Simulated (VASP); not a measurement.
**MgO: relaxation of cell and atoms with r2SCAN**

Crystal: MgO.

```xyz
2
Lattice="0.0000 2.0278 2.0278 2.0278 0.0000 2.0278 2.0278 2.0278 0.0000" Properties=species:S:1:pos:R:3 pbc="T T T"
Mg    0.0000    0.0000    0.0000
O     2.0278    2.0278    2.0278
```

* Program: VASP 6.6.1
* Task: relaxation of cell and atoms
* Functional: r2SCAN
* Potentials or basis: VASP PAW PBE potentials, release 64 (Mg, O)
* Cutoff: 660 eV
* k mesh: 8 × 8 × 8
* Occupations: gaussian, width 0.1 eV
* Spin: no spin polarisation
* Target pressure: 22.6 GPa
* Dipole correction: no
* Further INCAR settings: ALGO = Normal; EDIFF = 1e-07; IBRION = 2; EDIFFG = -0.05; NSW = 80; ISIF = 3

```json
{"Relaxed volume": "8.29 Å³/atom", "Relaxed cell": "a = 2.862 Å, b = 2.862 Å, c = 2.862 Å, α = 60.00°, β = 60.00°, γ = 60.00°", "Space group after relaxing (to 0.1 Å)": "Fm-3m (No. 225)", "Energy change on relaxing (the run minimises the enthalpy)": "+6.8 meV/atom", "Ionic steps": "3", "Pressure after relaxing": "22.6 GPa", "Band gap on the k mesh": "6.91 eV"}
```

Step by step:
| step | energy change (eV) | largest force (eV/Å) | pressure (GPa) | volume (Å³) |
| --- | --- | --- | --- | --- |
| 1 | 0.0000 | 0.0000 | 21.06 | 16.68 |
| 2 | 0.0271 | 0.0000 | 24.10 | 16.48 |
| 3 | 0.0136 | 0.0000 | 22.61 | 16.58 |

Final structure:
```cif
data_structure
_symmetry_space_group_name_H-M 'P 1'
_symmetry_Int_Tables_number 1
_cell_length_a 2.8620
_cell_length_b 2.8620
_cell_length_c 2.8620
_cell_angle_alpha 60.000
_cell_angle_beta 60.000
_cell_angle_gamma 60.000
_cell_volume 16.58
loop_
_atom_site_label
_atom_site_type_symbol
_atom_site_fract_x
_atom_site_fract_y
_atom_site_fract_z
_atom_site_occupancy
Mg1 Mg 0.00000 0.00000 0.00000 1
O1 O 0.50000 0.50000 0.50000 1
```

Levels at points of the mesh, in eV from the valence-band top:
```csv
k point,band 1,band 2,band 3,band 4,band 5,band 6,band 7,band 8
"(0.00, 0.00, 0.00)",-18.85,0.00,0.00,0.00,6.91,17.54,17.54,17.54
"(0.50, 0.00, 0.00)",-17.28,-5.17,-0.82,-0.82,9.63,15.27,18.73,18.73
"(0.50, 0.50, 0.00)",-17.00,-4.62,-1.55,-1.55,10.18,12.48,15.69,22.36
```

Wall time 100 s on 1 thread of Intel Xeon 8481C (shared host), peak memory 0.15 GiB.

Caveat: the cell is relaxed towards a set pressure, so the run minimises the enthalpy, not the energy; the PAW data sets were made with another functional, which shifts forces and pressure a little.
